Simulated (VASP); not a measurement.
# TiN (Fm-3m) in VASP: single point with PBEsol

Aim: the single point of TiN with PBEsol.

All numbers are computed with VASP 6.6.1; they aren't measurements. Logs are shortened: lines on timing, memory, paths and dates and some standing lists are left out, and cuts for length are marked.

## (1) The cell of the first run

The structure is cubic, space group Fm-3m (No. 225). The conventional cell has a = 4.204 Å, b = 4.204 Å, c = 4.204 Å, α = 90.00°, β = 90.00°, γ = 90.00°. Within 2.8 Å of Ti (site symmetry m-3m) lie 6 N at 2.10 Å. Within 2.8 Å of N (site symmetry m-3m) lie 6 Ti at 2.10 Å.

## (2) Single point, PBEsol

File INCAR:

```
ALGO = Normal
EDIFF = 1E-6
ENCUT = 600
GGA = PS
GGA_COMPAT = F
ISIF = 2
ISMEAR = 0
LASPH = T
LCHARG = F
LREAL = F
LWAVE = F
NBANDS = 16
NELM = 120
PREC = Accurate
SIGMA = 0.1
```

File KPOINTS:

```
k-points
0
Gamma
  18 18 18
```

File POSCAR:

```
TiN
1.0
    0.0000000000      2.1019444279      2.1019444279
    2.1019444279      0.0000000000      2.1019444279
    2.1019444279      2.1019444279      0.0000000000
Ti N
1 1
Direct
    0.0000000000      0.0000000000      0.0000000000
    0.5000000000      0.5000000000      0.5000000000
```

Potentials or basis: VASP PAW PBE potentials, release 64 (Ti_sv, N).

Run with:

```
cat potpaw_PBE.64/Ti_sv/POTCAR potpaw_PBE.64/N/POTCAR > POTCAR
mpirun -np 1 vasp_std > vasp.out
```

OUTCAR:

```text
EDIFF = 1E-6
   ENCUT = 600
   GGA = PS
   ISIF = 2
   ISMEAR = 0
   LASPH = T
   LREAL = F
   NELM = 120
   PREC = Accurate

 ion  position               nearest neighbor table
   1  0.000  0.000  0.000-   2 2.10   2 2.10   2 2.10   2 2.10   2 2.10   2 2.10
   2  0.500  0.500  0.500-   1 2.10   1 2.10   1 2.10   1 2.10   1 2.10   1 2.10

  LATTYP: Found a face centered cubic cell.
 ALAT       =     4.2038888558

  Lattice vectors:

 A1 = (   0.0000000000,   2.1019444279,   2.1019444279)
 A2 = (   2.1019444279,   0.0000000000,   2.1019444279)
 A3 = (   2.1019444279,   2.1019444279,   0.0000000000)

Analysis of symmetry for initial positions (statically):
=====================================================================
 Subroutine PRICEL returns:
 Original cell was already a primitive cell.

 Routine SETGRP: Setting up the symmetry group for a
 face centered cubic supercell.

 Subroutine GETGRP returns: Found 48 space group operations
 (whereof 48 operations were pure point group operations)
 out of a pool of 48 trial point group operations.

The static configuration has the point symmetry O_h .

Analysis of symmetry for dynamics (positions and initial velocities):
=====================================================================
 Subroutine PRICEL returns:
 Original cell was already a primitive cell.

 Routine SETGRP: Setting up the symmetry group for a
 face centered cubic supercell.

 Subroutine GETGRP returns: Found 48 space group operations
 (whereof 48 operations were pure point group operations)
 out of a pool of 48 trial point group operations.

The dynamic configuration has the point symmetry O_h .

 Subroutine INISYM returns: Found 48 space group operations
 (whereof 48 operations are pure point group operations),
 and found     1 'primitive' translations

----------------------------------------------------------------------------------------

                                     Primitive cell

  volume of cell :      18.5735

  direct lattice vectors                    reciprocal lattice vectors
     0.000000000  2.101944428  2.101944428    -0.237874985  0.237874985  0.237874985
     2.101944428  0.000000000  2.101944428     0.237874985 -0.237874985  0.237874985
     2.101944428  2.101944428  0.000000000     0.237874985  0.237874985 -0.237874985

  length of vectors
     2.972598317  2.972598317  2.972598317     0.412011560  0.412011560  0.412011560

  position of ions in fractional coordinates (direct lattice)
     0.000000000  0.000000000  0.000000000
     0.500000000  0.500000000  0.500000000

  ion indices of the primitive-cell ions
   primitive index   ion index
                 1           1
                 2           2

----------------------------------------------------------------------------------------

 KPOINTS: k-points

Automatic generation of k-mesh.
 Grid dimensions read from file:
 generate k-points for:   18   18   18

 Generating k-lattice:

  Cartesian coordinates                     Fractional coordinates (reciprocal lattice)
    -0.013215277  0.013215277  0.013215277     0.055555556  0.000000000  0.000000000
     0.013215277 -0.013215277  0.013215277     0.000000000  0.055555556  0.000000000
     0.013215277  0.013215277 -0.013215277     0.000000000  0.000000000  0.055555556

  Length of vectors
     0.022889531  0.022889531  0.022889531

  Shift w.r.t. Gamma in fractional coordinates (k-lattice)
     0.000000000  0.000000000  0.000000000

 Subroutine IBZKPT returns following result:
 ===========================================

 Found    195 irreducible k-points:

 Following reciprocal coordinates:
            Coordinates               Weight
  0.000000  0.000000  0.000000      1.000000
  0.055556  0.000000  0.000000      8.000000
  0.111111  0.000000  0.000000      8.000000
  0.166667  0.000000  0.000000      8.000000
  0.222222  0.000000  0.000000      8.000000
  0.277778  0.000000  0.000000      8.000000
[... 16 lines left out ...]
 -0.277778  0.055556  0.000000     24.000000
 -0.222222  0.055556  0.000000     24.000000
 [... further k-points ...]
   k-points           NKPTS =    195   k-points in BZ     NKDIM =    195   number of bands    NBANDS=     16
   number of dos      NEDOS =    301   number of ions     NIONS =      2
   total plane-waves  NPLWV =  13824
   dimension x,y,z NGX =    24 NGY =   24 NGZ =   24
   dimension x,y,z NGXF=    48 NGYF=   48 NGZF=   48
   ions per type =               1   1
   NGX,Y,Z   is equivalent  to a cutoff of  13.42, 13.42, 13.42 a.u.
   NGXF,Y,Z  is equivalent  to a cutoff of  26.84, 26.84, 26.84 a.u.
 SYSTEM =  unknown system
   PREC   = accura    normal or accurate (medium, high low for compatibility)
   ISTART =      0    job   : 0-new  1-cont  2-samecut
   ICHARG =      2    charge: 1-file 2-atom 10-const
   ISPIN  =      1    spin polarized calculation?
   LNONCOLLINEAR =      F non collinear calculations
   LSORBIT =      F    spin-orbit coupling
   LASPH  =      T    aspherical Exc in radial PAW
   ENCUT  =  600.0 eV  44.10 Ry    6.64 a.u.   5.94  5.94  5.94*2*pi/ulx,y,z
   NELM   =    120;   NELMIN=  2; NELMDL= -5     # of ELM steps
   EDIFF  = 0.1E-05   stopping-criterion for ELM
   LREAL  =      F    real-space projection
[... 7 lines left out ...]
   TEBEG  =    0.0;   TEEND  =   0.0 temperature during run
   PSTRESS=    0.0 pullay stress
   NELECT =      17.0000    total number of electrons
   NUPDOWN=      -1.0000    fix difference up-down
   EMIN   =  10.00;   EMAX   =-10.00  energy-range for DOS
   EFERMI =   0.00;   METHOD = LEGACY
   ISMEAR =     0;   SIGMA  =   0.10  broadening in eV -4-tet -1-fermi 0-gaus
   EFERMI_NEDOS =   21; number of points for ismear=-14 and -15
   IALGO  =     38    algorithm
   IMIX   =      4    mixing-type and parameters
     AMIX     =   0.40;   BMIX     =  1.00
     AMIX_MAG =   1.60;   BMIX_MAG =  1.00
  volume/ion in A,a.u.               =       9.29        62.67
  Fermi-wavevector in a.u.,A,eV,Ry     =   1.589498  3.003715 34.375160  2.526503
  Thomas-Fermi vector in A             =   2.688338
   LORBIT       =      0    0 simple, 1 ext, 2 COOP (PROOUT), +10 PAW based schemes
   GGA     = PS    functional components
   LHFCALC =     F    Hartree Fock is set to
   AEXX    =    0.0000 exact exchange contribution
   IVDW    =     0    specifies the selected vdW correction
   LEPSILON=     F    determine dielectric tensor
   LRPA    =     F    only Hartree local field effects (RPA)
 non-spin polarized calculation
 Gauss-broadening in eV      SIGMA  =   0.10
  energy-cutoff  :      600.00
  volume of cell :       18.57
 maximum number of plane-waves:       636
   NGX = 11   NGY = 11   NGZ = 11

 number of electron      16.9999998 magnetization

 Free energy of the ion-electron system (eV)
  ---------------------------------------------------
  ext. energy  EPLUGINS =         0.00000000
  ---------------------------------------------------
  free energy    TOTEN  =       -20.78363771 eV

  energy without entropy =      -20.77962221  energy(sigma->0) =      -20.78162996

 E-fermi :  11.6750     XC(G=0): -13.3718

 val. band max:       11.6388567041   @ k =  -0.1667   0.1111   0.0000
 cond. band min:      11.6835441240   @ k =   0.4444   0.2222   0.1111
 fundamental gap:      0.0446874200
 Fermi energy:        11.6749762504

 k-point     1 :       0.0000    0.0000    0.0000
  band No.  band energies     occupation
      1     -45.8910      2.00000
      2     -21.9505      2.00000
      3     -21.9505      2.00000
      4     -21.9505      2.00000
      5      -5.5283      2.00000
      6       9.6241      2.00000
[... 8 lines left out ...]
     15      24.8145      0.00000
     16      31.7685      0.00000

 k-point     2 :       0.0556    0.0000    0.0000
  band No.  band energies     occupation
      1     -45.8877      2.00000
      2     -21.9737      2.00000
      3     -21.9524      2.00000
      4     -21.9524      2.00000
      5      -5.4642      2.00000
      6       9.2423      2.00000
[... 8 lines left out ...]
     15      24.8784      0.00000
     16      31.6698      0.00000

 k-point     3 :       0.1111    0.0000    0.0000
  band No.  band energies     occupation
      1     -45.8780      2.00000
      2     -22.0400      2.00000
      3     -21.9578      2.00000
      4     -21.9578      2.00000
      5      -5.2768      2.00000
      6       8.4341      2.00000
[... 8 lines left out ...]
     15      24.9961      0.00000
     16      31.3905      0.00000

 k-point     4 :       0.1667    0.0000    0.0000
  band No.  band energies     occupation
      1     -45.8632      2.00000
      2     -22.1402      2.00000
      3     -21.9661      2.00000
      4     -21.9661      2.00000
      5      -4.9807      2.00000
      6       7.4818      2.00000
[... 8 lines left out ...]
     15      25.0020      0.00000
     16      30.8166      0.00000

 k-point     5 :       0.2222    0.0000    0.0000
  band No.  band energies     occupation
      1     -45.8449      2.00000
      2     -22.2609      2.00000
      3     -21.9762      2.00000
      4     -21.9762      2.00000
      5      -4.5993      2.00000
      6       6.4991      2.00000
[... 8 lines left out ...]
     15      24.8406      0.00000
     16      29.9638      0.00000

 k-point     6 :       0.2778    0.0000    0.0000
  band No.  band energies     occupation
      1     -45.8254      2.00000
      2     -22.3869      2.00000
      3     -21.9869      2.00000
      4     -21.9869      2.00000
      5      -4.1635      2.00000
      6       5.5560      2.00000
[... 8 lines left out ...]
     15      24.7164      0.00000
     16      28.9597      0.00000
[... 267 lines left out ...]
 k-point    21 :      -0.3889    0.0556    0.0000
  band No.  band energies     occupation
      1     -45.7865      2.00000
      2     -22.6133      2.00000
      3     -22.0285      2.00000
      4     -22.0041      2.00000
      5      -3.2078      2.00000
      6       3.8833      2.00000
[... 8 lines left out ...]
     15      25.2903      0.00000
     16      26.7117      0.00000

 k-point    22 :      -0.3333    0.0556    0.0000
  band No.  band energies     occupation
      1     -45.7998      2.00000
      2     -22.5322      2.00000
      3     -22.0238      2.00000
      4     -21.9935      2.00000
      5      -3.5686      2.00000
      6       4.4721      2.00000
[... 8 lines left out ...]
     15      24.9239      0.00000
     16      27.3374      0.00000

 k-point    23 :      -0.2778    0.0556    0.0000
  band No.  band energies     occupation
      1     -45.8171      2.00000
      2     -22.4253      2.00000
      3     -22.0154      2.00000
      4     -21.9818      2.00000
      5      -3.9943      2.00000
      6       5.2307      2.00000
[... 8 lines left out ...]
     15      24.7129      0.00000
     16      28.1334      0.00000

 k-point    24 :      -0.2222    0.0556    0.0000
  band No.  band energies     occupation
      1     -45.8362      2.00000
      2     -22.3046      2.00000
      3     -22.0042      2.00000
      4     -21.9705      2.00000
      5      -4.4262      2.00000
      6       6.0949      2.00000
[... 8 lines left out ...]
     15      24.7869      0.00000
     16      28.9885      0.00000

 [... further k-points ...]

------------------------ aborting loop because EDIFF is reached ----------------------------------------

  FORCE on cell =-STRESS in cart. coord.  units (eV):
  Direction    XX          YY          ZZ          XY          YZ          ZX
  --------------------------------------------------------------------------------------
  -------------------------------------------------------------------------------------
  Total        0.0401164      0.0401164      0.0401164      0.0000000      0.0000000      0.0000000
  in kB        3.4605007      3.4605007      3.4605007      0.0000000      0.0000000      0.0000000
  external PRESSURE =       3.4605007 kB  Pullay stress =       0.0000000 kB

 VOLUME and BASIS-vectors are now :
 -----------------------------------------------------------------------------
  energy-cutoff  :      600.00
  volume of cell :       18.57
      direct lattice vectors                 reciprocal lattice vectors
     0.000000000  2.101944428  2.101944428    -0.237874985  0.237874985  0.237874985
     2.101944428  0.000000000  2.101944428     0.237874985 -0.237874985  0.237874985
     2.101944428  2.101944428  0.000000000     0.237874985  0.237874985 -0.237874985

 POSITION                                       TOTAL-FORCE (eV/Angst)
 -----------------------------------------------------------------------------------
      0.00000      0.00000      0.00000         0.000000      0.000000     -0.000000
      2.10194      2.10194      2.10194        -0.000000     -0.000000      0.000000
 -----------------------------------------------------------------------------------
    total drift:                                0.000000     -0.000000     -0.000000

  FREE ENERGIE OF THE ION-ELECTRON SYSTEM (eV)
  ---------------------------------------------------
  free  energy   TOTEN  =       -20.7836377149 eV

  energy  without entropy=      -20.7796222055  energy(sigma->0) =      -20.78162996
```

Run time: 42 s. Hardware: 1 thread of Intel Xeon 8481C, shared host; peak memory 0.19 GiB.

Results:

| Item | Value |
| --- | --- |
| Free energy | -20.7836 eV |
| Pressure | 0.3 GPa |
| Band gap on the k mesh | zero (an odd number of electrons rules out a gap without spin polarisation) |

Caveat: the PAW data sets were made with another functional, which shifts forces and pressure a little; an odd number of electrons without spin polarisation forces a metal; a magnetic or distorted state may lie lower.

The gap in the log of VASP goes by the Fermi energy; the results here count the filled bands.